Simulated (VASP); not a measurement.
# AlNi (Pm-3m) in VASP: single point with PBE

Aim: the single point of AlNi with PBE.

Everything below comes from runs of VASP 6.6.1. Logs are shortened: lines on timing, memory, paths and dates and some standing lists are left out, and cuts for length are marked.

## 1. The cell of the first run

The structure is cubic, space group Pm-3m (No. 221). Conventional cell: a = 2.893 Å, b = 2.893 Å, c = 2.893 Å, α = 90.00°, β = 90.00°, γ = 90.00°. Within 3.3 Å of Ni (site symmetry m-3m) lie 8 Al at 2.51 Å and 6 Ni at 2.89 Å. Within 3.3 Å of Al (site symmetry m-3m) lie 8 Ni at 2.51 Å and 6 Al at 2.89 Å.

## 2. Single point, PBE

The input, INCAR:

```
SYSTEM = AlNi
ALGO = Normal
EDIFF = 1E-6
ENCUT = 600
GGA = PE
GGA_COMPAT = .FALSE.
ISIF = 2
ISMEAR = 0
LASPH = .TRUE.
LCHARG = .FALSE.
LREAL = .FALSE.
LWAVE = .FALSE.
NBANDS = 14
NELM = 120
PREC = Accurate
SIGMA = 0.1
```

The input, KPOINTS:

```
k-points
0
G
  14 14 14
  0 0 0
```

The input, POSCAR:

```
AlNi
1.0
    2.8927730640      0.0000000000      0.0000000000
    0.0000000000      2.8927730640      0.0000000000
    0.0000000000      0.0000000000      2.8927730640
Ni Al
1 1
Direct
    0.0000000000      0.0000000000      0.0000000000
    0.5000000000      0.5000000000      0.5000000000
```

Potentials or basis: VASP PAW PBE potentials, release 64 (Ni, Al).

Started as:

```bash
$ cat potpaw_PBE.64/Ni/POTCAR potpaw_PBE.64/Al/POTCAR > POTCAR
$ mpirun -np 1 vasp_std > vasp.out
```

OUTCAR:

```text
SYSTEM = AlNi
   EDIFF = 1E-6
   ENCUT = 600
   GGA = PE
   ISIF = 2
   ISMEAR = 0
   LASPH = .TRUE.
   LREAL = .FALSE.
   NELM = 120
   PREC = Accurate

 ion  position               nearest neighbor table
   1  0.000  0.000  0.000-   2 2.51   2 2.51   2 2.51   2 2.51   2 2.51   2 2.51   2 2.51   2 2.51

   2  0.500  0.500  0.500-   1 2.51   1 2.51   1 2.51   1 2.51   1 2.51   1 2.51   1 2.51   1 2.51

  LATTYP: Found a simple cubic cell.
 ALAT       =     2.8927730640

  Lattice vectors:

 A1 = (   2.8927730640,   0.0000000000,   0.0000000000)
 A2 = (   0.0000000000,   2.8927730640,   0.0000000000)
 A3 = (   0.0000000000,   0.0000000000,   2.8927730640)

Analysis of symmetry for initial positions (statically):
=====================================================================
 Subroutine PRICEL returns:
 Original cell was already a primitive cell.

 Routine SETGRP: Setting up the symmetry group for a
 simple cubic supercell.

 Subroutine GETGRP returns: Found 48 space group operations
 (whereof 48 operations were pure point group operations)
 out of a pool of 48 trial point group operations.

The static configuration has the point symmetry O_h .

Analysis of symmetry for dynamics (positions and initial velocities):
=====================================================================
 Subroutine PRICEL returns:
 Original cell was already a primitive cell.

 Routine SETGRP: Setting up the symmetry group for a
 simple cubic supercell.

 Subroutine GETGRP returns: Found 48 space group operations
 (whereof 48 operations were pure point group operations)
 out of a pool of 48 trial point group operations.

The dynamic configuration has the point symmetry O_h .

 Subroutine INISYM returns: Found 48 space group operations
 (whereof 48 operations are pure point group operations),
 and found     1 'primitive' translations

----------------------------------------------------------------------------------------

                                     Primitive cell

  volume of cell :      24.2071

  direct lattice vectors                    reciprocal lattice vectors
     2.892773064  0.000000000  0.000000000     0.345689060  0.000000000  0.000000000
     0.000000000  2.892773064  0.000000000     0.000000000  0.345689060  0.000000000
     0.000000000  0.000000000  2.892773064     0.000000000  0.000000000  0.345689060

  length of vectors
     2.892773064  2.892773064  2.892773064     0.345689060  0.345689060  0.345689060

  position of ions in fractional coordinates (direct lattice)
     0.000000000  0.000000000  0.000000000
     0.500000000  0.500000000  0.500000000

  ion indices of the primitive-cell ions
   primitive index   ion index
                 1           1
                 2           2

----------------------------------------------------------------------------------------

 KPOINTS: k-points

Automatic generation of k-mesh.
 Grid dimensions read from file:
 generate k-points for:   14   14   14

 Generating k-lattice:

  Cartesian coordinates                     Fractional coordinates (reciprocal lattice)
     0.024692076  0.000000000  0.000000000     0.071428571  0.000000000  0.000000000
     0.000000000  0.024692076  0.000000000     0.000000000  0.071428571  0.000000000
     0.000000000  0.000000000  0.024692076     0.000000000  0.000000000  0.071428571

  Length of vectors
     0.024692076  0.024692076  0.024692076

  Shift w.r.t. Gamma in fractional coordinates (k-lattice)
     0.000000000  0.000000000  0.000000000

 Subroutine IBZKPT returns following result:
 ===========================================

 Found    120 irreducible k-points:

 Following reciprocal coordinates:
            Coordinates               Weight
  0.000000  0.000000  0.000000      1.000000
  0.071429  0.000000  0.000000      6.000000
  0.142857  0.000000  0.000000      6.000000
  0.214286  0.000000  0.000000      6.000000
  0.285714  0.000000  0.000000      6.000000
  0.357143  0.000000  0.000000      6.000000
[... 16 lines left out ...]
  0.285714  0.214286  0.000000     24.000000
  0.357143  0.214286  0.000000     24.000000
 [... further k-points ...]
   k-points           NKPTS =    120   k-points in BZ     NKDIM =    120   number of bands    NBANDS=     14
   number of dos      NEDOS =    301   number of ions     NIONS =      2
   total plane-waves  NPLWV =  13824
   dimension x,y,z NGX =    24 NGY =   24 NGZ =   24
   dimension x,y,z NGXF=    48 NGYF=   48 NGZF=   48
   ions per type =               1   1
   NGX,Y,Z   is equivalent  to a cutoff of  13.79, 13.79, 13.79 a.u.
   NGXF,Y,Z  is equivalent  to a cutoff of  27.59, 27.59, 27.59 a.u.
 SYSTEM =  AlNi
   PREC   = accura    normal or accurate (medium, high low for compatibility)
   ISTART =      0    job   : 0-new  1-cont  2-samecut
   ICHARG =      2    charge: 1-file 2-atom 10-const
   ISPIN  =      1    spin polarized calculation?
   LNONCOLLINEAR =      F non collinear calculations
   LSORBIT =      F    spin-orbit coupling
   LASPH  =      T    aspherical Exc in radial PAW
   ENCUT  =  600.0 eV  44.10 Ry    6.64 a.u.   5.78  5.78  5.78*2*pi/ulx,y,z
   NELM   =    120;   NELMIN=  2; NELMDL= -5     # of ELM steps
   EDIFF  = 0.1E-05   stopping-criterion for ELM
   LREAL  =      F    real-space projection
   EDIFFG = 0.1E-04   stopping-criterion for IOM
   NSW    =      0    number of steps for IOM
   IBRION =     -1    ionic relax: 0-MD 1-quasi-New 2-CG
   NFREE  =      0    steps in history (QN), initial steepest desc. (CG)
   ISIF   =      2    stress and relaxation
   ISYM   =      2    0-nonsym 1-usesym 2-fastsym
   POTIM  = 0.5000    time-step for ionic-motion
   TEBEG  =    0.0;   TEEND  =   0.0 temperature during run
   PSTRESS=    0.0 pullay stress
   NELECT =      13.0000    total number of electrons
   NUPDOWN=      -1.0000    fix difference up-down
   EMIN   =  10.00;   EMAX   =-10.00  energy-range for DOS
   EFERMI =   0.00;   METHOD = LEGACY
   ISMEAR =     0;   SIGMA  =   0.10  broadening in eV -4-tet -1-fermi 0-gaus
   EFERMI_NEDOS =   21; number of points for ismear=-14 and -15
   IALGO  =     38    algorithm
   IMIX   =      4    mixing-type and parameters
     AMIX     =   0.40;   BMIX     =  1.00
     AMIX_MAG =   1.60;   BMIX_MAG =  1.00
  volume/ion in A,a.u.               =      12.10        81.68
  Fermi-wavevector in a.u.,A,eV,Ry     =   1.330684  2.514628 24.092105  1.770720
  Thomas-Fermi vector in A             =   2.459752
   LORBIT       =      0    0 simple, 1 ext, 2 COOP (PROOUT), +10 PAW based schemes
   GGA     = PE    functional components
   LHFCALC =     F    Hartree Fock is set to
   AEXX    =    0.0000 exact exchange contribution
   IVDW    =     0    specifies the selected vdW correction
   LEPSILON=     F    determine dielectric tensor
   LRPA    =     F    only Hartree local field effects (RPA)
 non-spin polarized calculation
 Gauss-broadening in eV      SIGMA  =   0.10
  energy-cutoff  :      600.00
  volume of cell :       24.21
 maximum number of plane-waves:       840
 NGX is ok and might be reduce to    24

 number of electron      13.0000013 magnetization

 Free energy of the ion-electron system (eV)
  ---------------------------------------------------
  ext. energy  EPLUGINS =         0.00000000
  ---------------------------------------------------
  free energy    TOTEN  =       -10.53936596 eV

  energy without entropy =      -10.53423379  energy(sigma->0) =      -10.53679987

 E-fermi :   9.8348     XC(G=0): -11.9896

 val. band max:        9.8242732512   @ k =   0.3571   0.1429   0.1429
 cond. band min:       9.8693167856   @ k =   0.3571   0.2857   0.0714
 fundamental gap:      0.0450435344
 Fermi energy:         9.8348276190

 k-point     1 :       0.0000    0.0000    0.0000
  band No.  band energies     occupation
      1      -1.1836      2.00000
      2       6.6978      2.00000
      3       6.6978      2.00000
      4       8.3492      2.00000
      5       8.3492      2.00000
      6       8.3492      2.00000
      7      15.3131      0.00000
      8      15.3131      0.00000
      9      15.3131      0.00000
     10      17.9504      0.00000
     11      17.9504      0.00000
     12      23.3887      0.00000
     13      30.6498      0.00000
     14      30.6498      0.00000

 k-point     2 :       0.0714    0.0000    0.0000
  band No.  band energies     occupation
      1      -1.0905      2.00000
      2       6.6905      2.00000
      3       6.7195      2.00000
      4       8.3091      2.00000
      5       8.3091      2.00000
      6       8.3535      2.00000
      7      14.3440      0.00000
      8      15.4363      0.00000
      9      15.4363      0.00000
     10      17.9570      0.00000
     11      18.8211      0.00000
     12      23.7208      0.00000
     13      29.5828      0.00000
     14      29.5828      0.00000

 k-point     3 :       0.1429    0.0000    0.0000
  band No.  band energies     occupation
      1      -0.8122      2.00000
      2       6.6443      2.00000
      3       6.7809      2.00000
      4       8.2006      2.00000
      5       8.2006      2.00000
      6       8.3654      2.00000
      7      12.7561      0.00000
      8      15.7944      0.00000
      9      15.7944      0.00000
     10      17.9764      0.00000
     11      20.0599      0.00000
     12      24.7858      0.00000
     13      27.8481      0.00000
     14      27.8481      0.00000
[... 324 lines left out ...]
 k-point    23 :       0.2857    0.2143    0.0000
  band No.  band energies     occupation
      1       1.0655      2.00000
      2       6.3547      2.00000
      3       6.8965      2.00000
      4       7.6317      2.00000
      5       7.9489      2.00000
      6       8.1432      2.00000
      7      10.5498      0.00000
      8      12.9279      0.00000
      9      18.0659      0.00000
     10      18.7124      0.00000
     11      21.3206      0.00000
     12      25.0374      0.00000
     13      25.6070      0.00000
     14      27.1200      0.00000

 k-point    24 :       0.3571    0.2143    0.0000
  band No.  band energies     occupation
      1       1.8280      2.00000
      2       5.6783      2.00000
      3       7.0644      2.00000
      4       7.5874      2.00000
      5       7.8310      2.00000
      6       8.1628      2.00000
      7       9.7561      1.73463
      8      13.5582      0.00000
      9      17.6394      0.00000
     10      18.9226      0.00000
     11      21.3113      0.00000
     12      23.5881      0.00000
     13      25.8355      0.00000
     14      27.3108      0.00000

 [... further k-points ...]

------------------------ aborting loop because EDIFF is reached ----------------------------------------

  FORCE on cell =-STRESS in cart. coord.  units (eV):
  Direction    XX          YY          ZZ          XY          YZ          ZX
  --------------------------------------------------------------------------------------
  -------------------------------------------------------------------------------------
  Total       -0.0002169     -0.0002169     -0.0002169      0.0000000     -0.0000000      0.0000000
  in kB       -0.0143539     -0.0143539     -0.0143539      0.0000000     -0.0000000      0.0000000
  external PRESSURE =      -0.0143539 kB  Pullay stress =       0.0000000 kB

 VOLUME and BASIS-vectors are now :
 -----------------------------------------------------------------------------
  energy-cutoff  :      600.00
  volume of cell :       24.21
      direct lattice vectors                 reciprocal lattice vectors
     2.892773064  0.000000000  0.000000000     0.345689060  0.000000000  0.000000000
     0.000000000  2.892773064  0.000000000     0.000000000  0.345689060  0.000000000
     0.000000000  0.000000000  2.892773064     0.000000000  0.000000000  0.345689060

 POSITION                                       TOTAL-FORCE (eV/Angst)
 -----------------------------------------------------------------------------------
      0.00000      0.00000      0.00000         0.000000      0.000000      0.000000
      1.44639      1.44639      1.44639         0.000000      0.000000      0.000000
 -----------------------------------------------------------------------------------
    total drift:                                0.000000      0.000000      0.000000

  FREE ENERGIE OF THE ION-ELECTRON SYSTEM (eV)
  ---------------------------------------------------
  free  energy   TOTEN  =       -10.5393659554 eV

  energy  without entropy=      -10.5342337941  energy(sigma->0) =      -10.53679987
```

It used 23 s of CPU time on 1 thread of Intel Xeon 8481C, on a shared host.

Results:

* Free energy: -10.5394 eV
* Pressure: 0.0 GPa
* Band gap on the k mesh: zero (an odd number of electrons rules out a gap without spin polarisation)

Spin polarisation is off, so any magnetic state and its effect on volume and gap are missing.

The gap in the log of VASP goes by the Fermi energy; the results here count the filled bands.